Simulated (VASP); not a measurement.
Here is a VASP 6.6.1 calculation.

The input INCAR:

```
SYSTEM = Ta2C
ALGO     = Normal         ! electronic algorithm
EDIFF    = 1E-6           ! SCF threshold, eV
ENCUT    = 520            ! plane-wave cutoff, eV
GGA      = PE             ! functional
ISIF     = 2              ! what is computed and relaxed
ISMEAR   = 0              ! smearing method
LASPH    = .TRUE.         ! aspherical terms in the spheres
LCHARG   = .FALSE.        ! write CHGCAR
LREAL    = .FALSE.        ! projectors in reciprocal space
LWAVE    = .FALSE.        ! write WAVECAR
NBANDS   = 20             ! bands
NELM     = 60             ! most SCF steps
PREC     = Accurate       ! precision mode
SIGMA    = 0.1            ! smearing width, eV
```

File KPOINTS:

```
k-points
0
G
  4 4 8
  0 0 0
```

The input POSCAR:

```
Ta2C
1.0
    4.5507258100      0.0000000000      0.0000000000
    0.0000000000      4.5507258100      0.0000000000
    0.0000000000      0.0000000000      2.2613427000
Ta C
2 1
Direct
    0.0000000000      0.5000000000      0.5000000000
    0.5000000000      0.0000000000      0.5000000000
    0.0000000000      0.0000000000      0.5000000000
```

Potentials or basis: VASP PAW PBE potentials, release 64 (Ta_pv, C).

Command:

```console
$ cat potpaw_PBE.64/Ta_pv/POTCAR potpaw_PBE.64/C/POTCAR > POTCAR
$ mpirun -np 1 vasp_std > vasp.out
```

Problem. Estimate the band gap on the k mesh.

Solution. Zero (band 13 reaches 6.19 eV, above the bottom of band 14 at 4.07 eV).

Problem. Estimate the pressure.

Solution. 18.0 GPa.

Stress tensor (GPa, compression positive):
```
-18.62   0.00   0.00
  0.00 -18.62   0.00
  0.00   0.00  91.22
```

Caveat: spin-orbit coupling is left out, which moves the levels of the heavy elements.

The PBE single point behind this (3 atoms in its input) needed 19 s of wall time on one MPI rank of Intel Xeon Platinum 8259CL (Skylake/Cascade Lake). The host was shared, so the time is rough.
